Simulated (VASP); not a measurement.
Set up this calculation in VASP 6.6.1, as the native input.

```yaml
Task: single point
Functional: LDA
Potentials_or_basis: VASP PAW LDA potentials, release 64 (Pt, O, Se)
Cutoff: 520 eV
k_mesh: 12 × 12 × 1
Occupations: fermi-dirac, width 0.02 eV
Spin: no spin polarisation
Dipole_correction: yes
Further_INCAR_settings: ALGO = Normal; EDIFF = 1e-07; NBANDS = 18
```

The structure of PtSeO lies in POSCAR:

```
PtSeO
1.0
    3.4077550753      0.0000000000      0.0000000000
   -1.7038775377      2.9512024651      0.0000000000
    0.0000000000      0.0000000000     29.2963762120
Pt O Se
1 1 1
Direct
    0.0000000000      0.0000000000      0.3115411830
    0.3333333333      0.6666666667      0.3427306668
    0.6666666667      0.3333333333      0.2673438411
```

These files were run (other wordings do the same):

INCAR

```
PREC = Accurate ; ENCUT = 520
EDIFF = 1E-7 ; ISMEAR = -1
SIGMA = 0.02 ; LREAL = F
LASPH = T ; NELM = 60
ALGO = Normal ; ISIF = 2
LWAVE = F ; LCHARG = F
LDIPOL = T ; IDIPOL = 3
DIPOL = 0.5 0.5 0.307 ; NBANDS = 18
```

KPOINTS

```
regular mesh
0
Gamma
  12 12 1
```

Potentials or basis: VASP PAW LDA potentials, release 64 (Pt, O, Se).

Run with:

```console
$ cat potpaw_LDA.64/Pt/POTCAR potpaw_LDA.64/O/POTCAR potpaw_LDA.64/Se/POTCAR > POTCAR
$ mpirun -np 1 vasp_std > vasp.out
```

It gave:

| Quantity | Value |
| --- | --- |
| Largest force | 0.082 eV/Å |
| Band gap on the k mesh | 0.75 eV (least direct gap 1.12 eV) |

Caveat: spin-orbit coupling is left out, which moves the levels of the heavy elements.

Run time: 3.4 min on 1 thread of Intel(R) Xeon(R) 6975P-C (Granite Rapids), with other jobs on the host, peak memory 0.4 GiB.
